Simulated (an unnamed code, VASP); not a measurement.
# One calculation of Ca, two programs

The input POSCAR:

```
Ca
1.0
   -2.2400000000      2.2400000000      2.1504000000
    2.2400000000     -2.2400000000      2.1504000000
    2.2400000000      2.2400000000     -2.1504000000
Ca
1
Direct
    0.0000000000      0.0000000000      0.0000000000
```

File INCAR.step1:

```
PREC = Accurate ; ENCUT = 520
ISMEAR = 0 ; SIGMA = 0.15
LREAL = F ; LASPH = T
NELM = 100 ; NBANDS = 11
GGA = PE ; ALGO = Normal
EDIFF = 1E-4 ; LWAVE = T
LCHARG = F
```

File INCAR.step2:

```
PREC = Accurate ; ENCUT = 520
EDIFF = 1E-6 ; ISMEAR = 0
SIGMA = 0.15 ; LREAL = F
LASPH = T ; NELM = 100
ALGO = Normal ; ISIF = 2
LWAVE = F ; LCHARG = T
METAGGA = R2SCAN ; LMIXTAU = T
LELF = T ; LVHAR = T
NBANDS = 11 ; ISTART = 1
```

KPOINTS

```
regular mesh
0
Gamma
  16 16 16
```

Input for the unnamed code:

```yaml
crystal:
  lattice:
    - [-2.24, 2.24, 2.1504]
    - [2.24, -2.24, 2.1504]
    - [2.24, 2.24, -2.1504]
  atoms:
    - { symbol: Ca, position: [0.0, 0.0, 0.0] }
basis:
  ecutwfc: 500
kpoints:
  mp_grid: { grid: [16, 16, 16] }
hamiltonian:
  xc: r2scan
scf:
  occupations: { method: gaussian, width: 0.15 }
output:
  forces: true
  stress: true
  eigenvalues: true
  write_density: true
  write_potential: true
  elf: true
  volumetric_format: npy
```

Change from the starting cell: strain -0.0400 x Voigt [0, 0, 1, 0, 0, 0], atoms carried along.

Alike in both runs: task single point; functional r2SCAN; k mesh 16 × 16 × 16; occupations gaussian, width 0.15 eV; no spin polarisation.

```csv
,VASP,unnamed code
version,VASP 6.6.1,unnamed code
potentials or method,"VASP PAW PBE potentials, release 64 (Ca_sv)","scalar-relativistic, plane waves, PAW"
plane-wave cutoff (eV),520,500
valence electrons in the cell,10,10
```

```csv
,VASP,unnamed code,unnamed code less VASP
gap on the k mesh at the Fermi level (eV),none,none,-
pressure (GPa),0.1,0.0,-0.06
```

VASP's potentials were made for PBE, not for r2SCAN. A gap of «none» marks a metal or a gap that the smearing closes. With one functional, cell and mesh, what is left measures potentials, basis and numerics.

How long it took:

- unnamed code: 23 s of wall time on 1 thread of an Arm Neoverse V1, started by `dft run input.yaml --threads 1 --pin off --max-ram 2560MiB --backend cpu --events-out ev --progress --plain --runs-dir out`.

Each time is that of a single run on a shared host, so it is rough. A time includes anything else that the run computed. The unnamed code was a development build.
